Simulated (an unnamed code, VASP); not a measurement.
One calculation of Hf3N2, two programs

INCAR

```
PREC     = Accurate       # precision mode
ENCUT    = 520            # plane-wave cutoff, eV
EDIFF    = 1E-8           # SCF threshold, eV
ISMEAR   = -1             # smearing method
SIGMA    = 0.15           # smearing width, eV
LREAL    = F              # projectors in reciprocal space
LASPH    = T              # aspherical terms in the spheres
NELM     = 120            # most SCF steps
ALGO     = Normal         # electronic algorithm
ISIF     = 2              # what is computed and relaxed
LWAVE    = F              # write WAVECAR
LCHARG   = F              # write CHGCAR
GGA      = CA             # functional
LEFG     = T            
NBANDS   = 28             # bands
GGA_COMPAT= F
```

File KPOINTS:

```
Automatic mesh
0
Gamma
  12 12 12
```

The input POSCAR:

```
Hf3N2
1.0
    1.5842071535      0.9146424266      7.6448489963
   -1.5842071535      0.9146424266      7.6448489963
    0.0000000000     -1.8292848531      7.6448489963
Hf N
3 2
Direct
    0.7786769769      0.7786769769      0.7786769769
    0.2213230231      0.2213230231      0.2213230231
    0.0000000000      0.0000000000      0.0000000000
    0.6108632738      0.6108632738      0.6108632738
    0.3891367262      0.3891367262      0.3891367262
```

Input for the unnamed code:

```yaml
crystal:
  lattice:
    - [1.5842071535, 0.9146424266, 7.6448489963]
    - [-1.5842071535, 0.9146424266, 7.6448489963]
    - [0.0, -1.8292848531, 7.6448489963]
  atoms:
    - { symbol: Hf, position: [0.7786769769, 0.7786769769, 0.7786769769] }
    - { symbol: Hf, position: [0.2213230231, 0.2213230231, 0.2213230231] }
    - { symbol: Hf, position: [0.0, 0.0, 0.0] }
    - { symbol: "N", position: [0.6108632738, 0.6108632738, 0.6108632738] }
    - { symbol: "N", position: [0.3891367262, 0.3891367262, 0.3891367262] }
basis:
  ecutwfc: 420
kpoints:
  mp_grid: { grid: [12, 12, 12] }
hamiltonian:
  xc: lda
scf:
  occupations: { method: fermi_dirac, width: 0.15 }
output:
  forces: true
  stress: true
  eigenvalues: true
  efg: {}
checkpoint:
  read: start.run
  write: ck
  compress: false
  write_wavefunctions: false
  write_every: 100000
```

Alike in both runs: task electric field gradients; functional LDA; k mesh 12 × 12 × 12; occupations fermi-dirac, width 0.15 eV; no spin polarisation.

|  | VASP | unnamed code |
| --- | --- | --- |
| version | VASP 6.6.1 | unnamed code |
| potentials or method | VASP PAW LDA potentials, release 64 (Hf_pv, N) | scalar-relativistic, plane waves, PAW |
| plane-wave cutoff (eV) | 520 | 420 |
| valence electrons in the cell | 40 | 88 |

The unnamed code gave:

```
gap on the k mesh at the Fermi level (eV)                     : none
pressure (GPa)                                                : 0.0
traceless stress, the component that is largest in VASP (GPa) : 0.00
rms of the force components (eV/Å)                            : 0.000
size of Vzz on the site where it differs most (V/Å²)          : 16.1
```

Q: Which values does VASP return?

A: gap on the k mesh at the Fermi level (eV): none; pressure (GPa): -0.5; traceless stress, the component that is largest in VASP (GPa): 0.17; rms of the force components (eV/Å): 0.031; size of Vzz on the site where it differs most (V/Å²): 11.5.

LDA's correlation is that of Perdew and Zunger in VASP and of Perdew and Wang (1992) in the unnamed code. Atom by atom the forces differ by 0.031 eV/Å (rms over components). A gap of «none» marks a metal or a gap that the smearing closes. VASP's potentials hold 40 valence electrons a cell and the unnamed code's 88, so a difference there can come from the potentials and not from the codes.

Spin-orbit coupling is off throughout.

Cost of the runs:

- unnamed code: 15 s of wall time on 1 thread of an Intel Xeon Platinum 8488C (Sapphire Rapids), started by `dft run input.yaml --threads 1 --pin off --max-ram 3072MiB --backend cpu --events-out ev --progress --plain --runs-dir out`.

Each time is that of a single run on a host shared with other jobs, which can slow it. A time includes anything else that the run computed. The unnamed code was a development build. These times show the scale of the cost.
